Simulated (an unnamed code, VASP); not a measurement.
## K3Br in VASP and in the unnamed code

```
K Br
1.0
     5.82667    0.00000    0.00000
     0.00000    5.82667    0.00000
     0.00000    0.00000    5.82667
K Br
3 1
Cartesian
  0.0000 2.9133 2.9133
  2.9133 0.0000 2.9133
  2.9133 2.9133 0.0000
  0.0000 0.0000 0.0000
```

Alike in both runs: functional PBE; k mesh 4 × 4 × 4; occupations gaussian, width 0.1 eV; no spin polarisation.

The unnamed code relaxed the structure, and its values are those at the end. VASP's run is a single point on that final structure, the one shown.

|  | VASP | unnamed code |
| --- | --- | --- |
| version | VASP 6.6.1 | unnamed code |
| potentials or method | VASP PAW PBE potentials, release 64 (K_sv, Br) | scalar-relativistic, plane waves, PAW |
| plane-wave cutoff (eV) | 520 | 420 |
| valence electrons in the cell | 34 | 34 |

|  | VASP | unnamed code | unnamed code less VASP |
| --- | --- | --- | --- |
| gap on the k mesh at the Fermi level (eV) | none | none | - |
| pressure (GPa) | 0.3 | 0.3 | +0.01 |

A gap of «none» marks a metal or a gap that the smearing closes. The functional is the same, so the differences come from potentials, cutoffs and numerics.

Run times:

- unnamed code: 17 s of wall time on 1 thread of an AMD EPYC 7R43 (Zen 3), started by `dft run input.yaml --threads 1 --pin off --max-ram 2560MiB --backend cpu --events-out ev --progress --plain --runs-dir out`.

Each time is that of a single run on a shared host, so it is rough. The unnamed code's time covers its whole relaxation, of 5 steps. The unnamed code was a development build. These times show the scale of the cost.
